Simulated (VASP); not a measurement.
Cd, 1 atom in the cell. It takes space group Im-3m (No. 229, cubic). The conventional cell has a = 3.438 Å, b = 3.438 Å, c = 3.438 Å, α = 90.00°, β = 90.00°, γ = 90.00°. Within 3.9 Å of Cd (site symmetry m-3m) lie 14 Cd at 2.98 to 3.44 Å. This isn't the form of Cd at room conditions, which is hcp.

| Quantity | Value |
| --- | --- |
| Program | VASP 6.6.1 |
| Task | single point |
| Functional | LDA |
| Potentials or basis | VASP PAW LDA potentials, release 64 (Cd) |
| Cutoff | 520 eV |
| k mesh | 15 × 15 × 15 |
| Occupations | fermi-dirac, width 0.1 eV |
| Spin | no spin polarisation |
| Dipole correction | no |
| k mesh for the DOS | 23 × 23 × 23 |
| Occupations for the DOS | tetrahedron |
| Further INCAR settings | ALGO = Normal; EDIFF = 1e-06 |

Potentials or basis: VASP PAW LDA potentials, release 64 (Cd).

Run with:

```sh
$ cat potpaw_LDA.64/Cd/POTCAR > POTCAR
$ cp INCAR.step1 INCAR
$ cp KPOINTS.step1 KPOINTS
$ mpirun -np 1 vasp_std > vasp.out
$ cp INCAR.step2 INCAR
$ cp KPOINTS.step2 KPOINTS
$ mpirun -np 1 vasp_std > vasp.out
```

Hardware: 1 thread of Intel(R) Xeon(R) Platinum 8488C (Sapphire Rapids), with other jobs on the host.

Problem. Estimate the wall time of this run.

Solution. Wall time 24 s on 1 thread of Intel(R) Xeon(R) Platinum 8488C (Sapphire Rapids), with other jobs on the host, peak memory 0.21 GiB. Counts: k points 364.
